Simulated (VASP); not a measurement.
Input of a VASP 6.6.1 run:

Contents of INCAR:

```
PREC = Accurate
ENCUT = 500
EDIFF = 1E-6
ISMEAR = 0
SIGMA = 0.01
LREAL = F
LASPH = T
NELM = 120
ALGO = Normal
ISIF = 2
LWAVE = F
LCHARG = F
NBANDS = 37
GGA_COMPAT = F
```

KPOINTS

```
regular mesh
0
Gamma
  4 4 4
```

Contents of POSCAR:

```
MoCl6
1.0
    6.1734800000      0.0000000000      0.0000000000
   -3.0867400000      5.3463900000      0.0000000000
    0.0000000000      0.0000000000      5.6659200000
Mo Cl
1 6
Direct
    0.0000000000      0.0000000000      0.5000000000
    0.3036100000      0.3036100000      0.2662900000
    0.0000000000      0.6963900000      0.2662900000
    0.6963900000      0.0000000000      0.2662900000
    0.0000000000      0.3036100000      0.7337100000
    0.3036100000      0.0000000000      0.7337100000
    0.6963900000      0.6963900000      0.7337100000
```

Potentials or basis: VASP PAW LDA potentials, release 64 (Mo_sv, Cl).

The run is started by

```console
$ cat potpaw_LDA.64/Mo_sv/POTCAR potpaw_LDA.64/Cl/POTCAR > POTCAR
$ mpirun -np 1 vasp_std > vasp.out
```

Task: What does it give for the band gap on the k mesh?

Result: 1.01 eV (least direct gap 1.08 eV).

Task: Predict the pressure.

Result: -2.6 GPa.

Stress tensor (GPa, compression positive):
```
-2.54  0.00  0.00
 0.00 -2.54  0.00
 0.00  0.00 -2.72
```

A k mesh can miss the band edges.

Time and hardware: the LDA single point behind this (7 atoms in its input) took 97 s of wall time on one MPI rank of Intel Xeon 8481C. The host was shared, so the time is rough.
